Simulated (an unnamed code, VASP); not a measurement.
**One calculation of TeWSe, two programs**

```xyz
3
Lattice="3.3147 0.0000 0.0000 -1.6573 2.8706 0.0000 0.0000 0.0000 26.2800" Properties=species:S:1:pos:R:3 pbc="T T T"
Se    1.6573    0.9569    7.6952
W     0.0000    1.9137    9.3370
Te    1.6573    0.9569   11.2272
```

Alike in both runs: task single point; functional PBEsol; dispersion D4; k mesh 12 × 12 × 1; occupations gaussian, width 0.04 eV; no spin polarisation.

```csv
,VASP,unnamed code
version,VASP 6.6.1,unnamed code
potentials or method,"VASP PAW PBE potentials, release 64 (Se, W_sv, Te), cutoff 400 eV","scalar-relativistic, plane waves, PAW"
valence electrons in the cell,26,46
```

```tsv
	VASP	unnamed code	unnamed code less VASP
gap on the k mesh at the Fermi level (eV)	1.47	1.47	-0.003
least direct gap on the mesh (eV)	1.76	1.77	+0.004
rms of the force components (eV/Å)	0.037	0.024	-0.0136
```

VASP's potentials were made for PBE, not for PBEsol, and the unnamed code warns of the same on its side. Atom by atom the forces differ by 0.023 eV/Å (rms over components). VASP's potentials hold 26 valence electrons a cell and the unnamed code's 46, so a difference there can come from the potentials and not from the codes. The unnamed code's warnings: vacuum below fermi, xc potential rough in thin density.

Spin-orbit coupling is off throughout.

Time and hardware:

|  | VASP | unnamed code |
| --- | --- | --- |
| wall time | not given | 11 s |
| run on | 1 core | 2 threads |
| processor | AMD EPYC 7R43 (Zen 3) | Arm Neoverse V2 |
| launch command | `mpirun -np 1 vasp_std > vasp.out` | `dft run input.yaml --threads 2 --pin off --max-ram 5120MiB --backend cpu --events-out ev --progress --plain --runs-dir out` |

Each run was timed once on a shared host, so it is rough. A run may also have computed things that aren't shown. The unnamed code was a development build.
